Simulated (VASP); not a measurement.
Crystal: SiO2.

```
Si O
1.0
    -2.47729    2.47729    3.65567
     2.47729   -2.47729    3.65567
     2.47729    2.47729   -3.65567
Si O
2 4
Direct
  0.75000 0.25000 0.50000
  0.00000 0.00000 0.00000
  0.87500 0.02821 0.65321
  0.77821 0.12500 0.15321
  0.97179 0.62500 0.84679
  0.37500 0.22179 0.34679
```

Base run:

* Program: VASP 6.6.1
* Functional: BLYP
* Potentials or basis: VASP PAW PBE potentials, release 64 (Si, O)
* Cutoff: 600 eV
* k mesh: 8 × 8 × 8
* Occupations: fermi-dirac, width 0.05 eV
* Spin: no spin polarisation

Its results: band gap on the k mesh 5.94 eV; pressure 6.1 GPa; largest force 0.321 eV/Å.

The run is repeated on the same cell with these changes: functional from BLYP to PBE; k mesh from 8 × 8 × 8 to 13 × 13 × 13. What comes out?

Band gap on the k mesh 5.93 eV; pressure 4.3 GPa; largest force 0.264 eV/Å.

Several settings changed at once.

Caveats: the cell stands under pressure; the PAW data sets were made with another functional, which shifts forces and pressure a little (at least some runs).

A k mesh can miss the band edges.

Wall times with 6 atoms in the input: BLYP single point, 4 min; PBE single point, 9.1 min. They ran on one MPI rank of virtual AMD Turin. Launch command: `mpirun -np 1 vasp_std > vasp.out`. This isn't a like-for-like benchmark. The hosts were shared, so the times are rough.
